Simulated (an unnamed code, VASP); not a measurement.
# SiO2: VASP beside the unnamed code

```
CELL_PARAMETERS angstrom
4.15486 0.00000 0.00000
0.00000 4.15486 0.00000
0.00000 0.00000 2.66143
ATOMIC_POSITIONS crystal
Si 0.50000 0.50000 0.50000
Si 0.00000 0.00000 0.00000
O 0.69444 0.61068 0.86924
O 0.19444 0.80556 0.50000
O 0.30556 0.30556 0.00000
O 0.80556 0.19444 0.50000
```

Alike in both runs: task single point; functional LDA; k mesh 6 × 6 × 8; occupations gaussian, width 0.05 eV; no spin polarisation.

|  | VASP | unnamed code |
| --- | --- | --- |
| version | VASP 6.6.1 | unnamed code |
| potentials or method | VASP PAW LDA potentials, release 64 (Si, O), cutoff 600 eV | scalar-relativistic, plane waves, PAW |
| valence electrons in the cell | 32 | 32 |

VASP gave:

```
gap on the k mesh at the Fermi level (eV) : 5.09
least direct gap on the mesh (eV)         : 5.09
rms of the force components (eV/Å)        : 7.408
```

Problem. Estimate the unnamed code's values.

Solution. gap on the k mesh at the Fermi level (eV): 5.09; least direct gap on the mesh (eV): 5.09; rms of the force components (eV/Å): 7.487.

The unnamed code warns that its potentials were made for another functional, while VASP's fit it. LDA's correlation is that of Perdew and Zunger in VASP and of Perdew and Wang (1992) in the unnamed code. Atom by atom the forces differ by 0.089 eV/Å (rms over components).

Run times:

|  | VASP | unnamed code |
| --- | --- | --- |
| wall time | not given | 17 s |
| run on | 1 core | 2 threads |
| processor | Intel Xeon 8259CL | Arm Neoverse N1 |
| launch command | `mpirun -np 1 vasp_std > vasp.out` | `dft run input.yaml --threads 2 --pin off --max-ram 4096MiB --backend cpu --events-out ev --progress --plain --runs-dir out` |

Each time is that of a single run on a host shared with other jobs, which can slow it. A run may also have computed things that aren't shown. The unnamed code was a development build.
